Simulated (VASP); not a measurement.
The system is Sn.

```
Sn
1.0
    -1.72654    1.77555    2.33834
     1.72654   -1.77555    2.33834
     1.72654    1.77555   -2.33834
Sn
1
Direct
  0.00000 0.00000 0.00000
```

- Program: VASP 6.6.1
- Task: relaxation of cell and atoms
- Functional: r2SCAN
- Dispersion: D3(BJ)
- Potentials or basis: VASP PAW PBE potentials, release 64 (Sn_d)
- Cutoff: 600 eV
- k mesh: 11 × 11 × 11
- Occupations: fermi-dirac, width 0.05 eV
- Spin: no spin polarisation

At the start: pressure -3.2 GPa; volume 28.67 Å³/atom.

Q: Where does the relaxation end?

A: Over 11 steps the energy falls by 22.1 meV/atom and the volume is 26.81 Å³/atom (-6.5 %); space group Immm (No. 71, to 0.1 Å) before, I4/mmm (No. 139, to 0.1 Å).

Step by step:
```tsv
step	energy change (eV)	largest force (eV/Å)	pressure (GPa)	volume (Å³)
1	0.0000	0.0000	-3.17	28.67
2	-0.0196	0.0000	0.95	26.38
3	-0.0206	0.0000	0.12	26.78
4	-0.0206	0.0000	0.04	26.81
5	-0.0215	0.0000	0.02	26.83
6	-0.0218	0.0000	-0.04	26.85
7	-0.0218	0.0000	-0.04	26.84
8	-0.0219	0.0000	0.04	26.81
9	-0.0220	0.0000	0.08	26.79
10	-0.0221	0.0000	0.15	26.73
11	-0.0221	0.0000	-0.03	26.81
```

Final structure:
```
Sn
1.0
    -1.69736    1.69713    2.32709
     1.69736   -1.69713    2.32709
     1.69736    1.69713   -2.32709
Sn
1
Direct
  0.00000 0.00000 0.00000
```

Caveat: the PAW data sets were made with another functional, which shifts forces and pressure a little.

The r2SCAN+D3(BJ) cell relaxation behind this needed 20 min of wall time on one MPI rank of Intel Xeon 6975P-C (Granite Rapids). Launch command: `mpirun -np 1 vasp_std > vasp.out`. The host was shared with other jobs.
